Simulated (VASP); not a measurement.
Set up this calculation in VASP 6.6.1, as the native input.

```yaml
Task: single point
Functional: LDA
Potentials_or_basis: VASP PAW LDA potentials, release 64 (Mo_sv, Pd)
Cutoff: 520 eV
k_mesh: 8 × 8 × 4
Occupations: fermi-dirac, width 0.15 eV
Spin: no spin polarisation
Dipole_correction: no
Further_INCAR_settings: ALGO = Normal; EDIFF = 1e-06; NBANDS = 19
```

The structure of MoPd lies in POSCAR:

```
MoPd
1.0
    2.7939000000      0.0000000000      0.0000000000
   -1.3969500000      2.4195800000      0.0000000000
    0.0000000000      0.0000000000      4.5663700000
Mo Pd
1 1
Direct
    0.6630700000      0.3289700000      0.5247000000
    0.3378300000      0.6529100000      0.0016800000
```

One way to write it, as run:

INCAR

```
SYSTEM = MoPd
ALGO = Normal
EDIFF = 1E-6
ENCUT = 520
ISIF = 2
ISMEAR = -1
LASPH = .TRUE.
LCHARG = .TRUE.
LELF = .TRUE.
LREAL = .FALSE.
LVHAR = .TRUE.
LWAVE = .FALSE.
NBANDS = 19
NELM = 80
PREC = Accurate
SIGMA = 0.15
```

KPOINTS

```
k-points
0
G
  8 8 4
  0 0 0
```

Potentials or basis: VASP PAW LDA potentials, release 64 (Mo_sv, Pd).

Run with:

```sh
$ cat potpaw_LDA.64/Mo_sv/POTCAR potpaw_LDA.64/Pd/POTCAR > POTCAR
$ mpirun -np 1 vasp_std > vasp.out
```

It gave:

```yaml
Pressure: -12.9 GPa
Largest_force: 0.720 eV/Å
Band_gap_on_the_k_mesh: zero (band 12 reaches 12.00 eV, above the bottom of band 13 at 10.16 eV)
```

Wall time 48 s on 1 thread of Intel(R) Xeon(R) Platinum 8488C (Sapphire Rapids), with other jobs on the host, peak memory 0.2 GiB.
